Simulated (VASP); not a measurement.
# MgSe (I-4m2) in VASP: notebook

Aim: see how the results for MgSe move with the level of theory and the settings. Levels: PBE, r2SCAN. Tasks: single point.

Everything below comes from runs of VASP 6.6.1. Logs are shortened: lines on timing, memory, paths and dates and some standing lists are left out, and cuts for length are marked.

## (1) The cell of the first run

It takes space group I-4m2 (No. 119, tetragonal). The conventional cell has a = 4.205 Å, b = 4.205 Å, c = 6.185 Å, α = 90.00°, β = 90.00°, γ = 90.00°. Within 3.4 Å of Mg (site symmetry -4m2) lie 4 Se at 2.61 Å. Se (site symmetry -4m2) has 4 Mg at 2.61 Å within 3.4 Å.

## (2) Single point, PBE (uniaxial z strain +4.0%)

Contents of INCAR:

```
SYSTEM = MgSe
  PREC = Accurate
  ENCUT = 600
  EDIFF = 1E-6
  ISMEAR = -1
  SIGMA = 0.02
  LREAL = .False.
  LASPH = .True.
  NELM = 120
  ALGO = Normal
  ISIF = 2
  LWAVE = .False.
  LCHARG = .False.
  GGA = PE
  NBANDS = 11
  GGA_COMPAT = .False.
```

Contents of KPOINTS:

```
regular mesh
0
Gamma
  8 8 8
  0 0 0
```

Contents of POSCAR:

```
MgSe
1.0
    0.0000000000      2.9735414862      3.0924831457
    2.9735414862      0.0000000000      3.0924831457
    2.9735414862      2.9735414862      0.0000000000
Mg Se
1 1
Direct
    0.0000000000      0.0000000000      0.0000000000
    0.2500000000      0.2500000000      0.2500000000
```

Potentials or basis: VASP PAW PBE potentials, release 64 (Mg, Se).

The run is started by

```bash
cat potpaw_PBE.64/Mg/POTCAR potpaw_PBE.64/Se/POTCAR > POTCAR
mpirun -np 1 vasp_std > vasp.out
```

OUTCAR:

```text
SYSTEM = MgSe
   PREC = Accurate
   ENCUT = 600
   EDIFF = 1E-6
   ISMEAR = -1
   LREAL = .False.
   LASPH = .True.
   NELM = 120
   ISIF = 2
   GGA = PE

 ion  position               nearest neighbor table
   1  0.000  0.000  0.000-   2 2.61   2 2.61   2 2.61   2 2.61
   2  0.250  0.250  0.250-   1 2.61   1 2.61   1 2.61   1 2.61

  LATTYP: Found a body centered tetragonal cell.
 ALAT       =     4.2052226981
 C/A-ratio  =     1.4707821049

  Lattice vectors:

 A1 = (  -2.9735414862,   0.0000000000,   3.0924831457)
 A2 = (   2.9735414862,   0.0000000000,   3.0924831457)
 A3 = (   0.0000000000,   2.9735414862,  -3.0924831457)

Analysis of symmetry for initial positions (statically):
=====================================================================
 Subroutine PRICEL returns:
 Original cell was already a primitive cell.

 Routine SETGRP: Setting up the symmetry group for a
 body centered tetragonal supercell.

 Subroutine GETGRP returns: Found  8 space group operations
 (whereof  8 operations were pure point group operations)
 out of a pool of 16 trial point group operations.

The static configuration has the point symmetry D_2d.

Analysis of symmetry for dynamics (positions and initial velocities):
=====================================================================
 Subroutine PRICEL returns:
 Original cell was already a primitive cell.

 Routine SETGRP: Setting up the symmetry group for a
 body centered tetragonal supercell.

 Subroutine GETGRP returns: Found  8 space group operations
 (whereof  8 operations were pure point group operations)
 out of a pool of 16 trial point group operations.

The dynamic configuration has the point symmetry D_2d.

 Subroutine INISYM returns: Found  8 space group operations
 (whereof  8 operations are pure point group operations),
 and found     1 'primitive' translations

----------------------------------------------------------------------------------------

                                     Primitive cell

  volume of cell :      54.6872

  direct lattice vectors                    reciprocal lattice vectors
     0.000000000  2.973541486  3.092483146    -0.168149663  0.168149663  0.161682369
     2.973541486  0.000000000  3.092483146     0.168149663 -0.168149663  0.161682369
     2.973541486  2.973541486  0.000000000     0.168149663  0.168149663 -0.161682369

  length of vectors
     4.290151626  4.290151626  4.205222698     0.287558354  0.287558354  0.287558354

  position of ions in fractional coordinates (direct lattice)
[... 87 lines left out ...]
   POTIM  = 0.5000    time-step for ionic-motion
   TEBEG  =    0.0;   TEEND  =   0.0 temperature during run
   PSTRESS=    0.0 pullay stress
   NELECT =       8.0000    total number of electrons
   NUPDOWN=      -1.0000    fix difference up-down
   EMIN   =  10.00;   EMAX   =-10.00  energy-range for DOS
   EFERMI =   0.00;   METHOD = LEGACY
   ISMEAR =    -1;   SIGMA  =   0.02  broadening in eV -4-tet -1-fermi 0-gaus
   EFERMI_NEDOS =   21; number of points for ismear=-14 and -15
   IALGO  =     38    algorithm
   IMIX   =      4    mixing-type and parameters
     AMIX     =   0.40;   BMIX     =  1.00
     AMIX_MAG =   1.60;   BMIX_MAG =  1.00
  volume/ion in A,a.u.               =      27.34       184.52
  Fermi-wavevector in a.u.,A,eV,Ry     =   0.862601  1.630079 10.123818  0.744080
  Thomas-Fermi vector in A             =   1.980427
   LORBIT       =      0    0 simple, 1 ext, 2 COOP (PROOUT), +10 PAW based schemes
   GGA     = PE    functional components
   LHFCALC =     F    Hartree Fock is set to
   AEXX    =    0.0000 exact exchange contribution
   IVDW    =     0    specifies the selected vdW correction
   LEPSILON=     F    determine dielectric tensor
   LRPA    =     F    only Hartree local field effects (RPA)
 non-spin polarized calculation
  energy-cutoff  :      600.00
  volume of cell :       54.69
 maximum number of plane-waves:      1857
 NGX is ok and might be reduce to    36
   NGX = 17   NGY = 17   NGZ = 17

 number of electron       7.9999999 magnetization

 Free energy of the ion-electron system (eV)
  ---------------------------------------------------
  ext. energy  EPLUGINS =         0.00000000
  ---------------------------------------------------
  free energy    TOTEN  =        -7.51437857 eV

  energy without entropy =       -7.51437857  energy(sigma->0) =       -7.51437857

 E-fermi :   0.9202     XC(G=0):  -8.0362

 val. band max:        0.4851575656   @ k =   0.0000   0.0000   0.0000
 cond. band min:       2.9109071789   @ k =   0.0000   0.0000   0.0000
 fundamental gap:      2.4257496134
 Fermi energy:         0.9201752568

 k-point     1 :       0.0000    0.0000    0.0000
  band No.  band energies     occupation
      1     -11.0347      2.00000
      2       0.3713      2.00000
      3       0.4852      2.00000
      4       0.4852      2.00000
      5       2.9109      0.00000
      6       7.4553      0.00000
      7       7.4695      0.00000
      8       7.4695      0.00000
      9      10.2916      0.00000
     10      10.9574      0.00000
     11      11.8436      0.00000
[... 309 lines left out ...]
 k-point    24 :       0.3750    0.0000    0.1250
  band No.  band energies     occupation
      1     -10.6219      2.00000
      2      -2.0309      2.00000
      3      -0.1284      2.00000
      4      -0.0138      2.00000
      5       5.0286      0.00000
      6       6.9070      0.00000
      7       7.6553      0.00000
      8       8.0081      0.00000
      9      10.2827      0.00000
     10      11.7725      0.00000
     11      12.1550      0.00000

 [... further k-points ...]

------------------------ aborting loop because EDIFF is reached ----------------------------------------

  FORCE on cell =-STRESS in cart. coord.  units (eV):
  Direction    XX          YY          ZZ          XY          YZ          ZX
  --------------------------------------------------------------------------------------
  -------------------------------------------------------------------------------------
  Total       -0.1556364     -0.1556364     -0.4455518      0.0000000      0.0000000      0.0000000
  in kB       -4.5597017     -4.5597017    -13.0533939      0.0000000      0.0000000      0.0000000
  external PRESSURE =      -7.3909324 kB  Pullay stress =       0.0000000 kB

 VOLUME and BASIS-vectors are now :
 -----------------------------------------------------------------------------
  energy-cutoff  :      600.00
  volume of cell :       54.69
      direct lattice vectors                 reciprocal lattice vectors
     0.000000000  2.973541486  3.092483146    -0.168149663  0.168149663  0.161682369
     2.973541486  0.000000000  3.092483146     0.168149663 -0.168149663  0.161682369
     2.973541486  2.973541486  0.000000000     0.168149663  0.168149663 -0.161682369

 POSITION                                       TOTAL-FORCE (eV/Angst)
 -----------------------------------------------------------------------------------
      0.00000      0.00000      0.00000         0.000000      0.000000     -0.000000
      1.48677      1.48677      1.54624        -0.000000     -0.000000      0.000000
 -----------------------------------------------------------------------------------
    total drift:                                0.000000      0.000000      0.000000

  FREE ENERGIE OF THE ION-ELECTRON SYSTEM (eV)
  ---------------------------------------------------
  free  energy   TOTEN  =        -7.5143785664 eV

  energy  without entropy=       -7.5143785664  energy(sigma->0) =       -7.51437857
```

OSZICAR:

```text
N       E                     dE             d eps       ncg     rms          rms(c)
DAV:   1     0.266914189418E+02    0.26691E+02   -0.35243E+03  1306   0.635E+02
DAV:   2    -0.579988385914E+01   -0.32491E+02   -0.31154E+02  1547   0.952E+01
DAV:   3    -0.786269591184E+01   -0.20628E+01   -0.20600E+01  1611   0.268E+01
DAV:   4    -0.787719698412E+01   -0.14501E-01   -0.14500E-01  1516   0.270E+00
DAV:   5    -0.787732343553E+01   -0.12645E-03   -0.12645E-03  1573   0.249E-01    0.295E+00
DAV:   6    -0.754290310341E+01    0.33442E+00   -0.72156E-01  1397   0.296E+00    0.177E+00
DAV:   7    -0.750887106876E+01    0.34032E-01   -0.25808E-01  1484   0.192E+00    0.100E+00
DAV:   8    -0.751454913934E+01   -0.56781E-02   -0.15681E-02  1460   0.647E-01    0.373E-01
DAV:   9    -0.751424897856E+01    0.30016E-03   -0.61903E-04  1540   0.117E-01    0.200E-01
DAV:  10    -0.751436312213E+01   -0.11414E-03   -0.62588E-04  1430   0.103E-01    0.274E-02
DAV:  11    -0.751437679881E+01   -0.13677E-04   -0.65516E-05  1547   0.320E-02    0.303E-02
DAV:  12    -0.751437849447E+01   -0.16957E-05   -0.90465E-06  1583   0.127E-02    0.256E-03
DAV:  13    -0.751437856639E+01   -0.71918E-07   -0.17752E-07   974   0.220E-03
   1 F= -.75143786E+01 E0= -.75143786E+01  d E =-.224406E-11
```

Run time: 18 s. Hardware: 1 thread of Intel Xeon 6975P-C (Granite Rapids), shared host; peak memory 0.23 GiB.

What came out:

```
Free energy            : -7.5144 eV
Pressure               : -0.7 GPa
Band gap on the k mesh : 2.43 eV
```

Caveat: the cell differs from its parent crystal (uniaxial z strain +4.0%).

(Continued in part 2 of 2.)
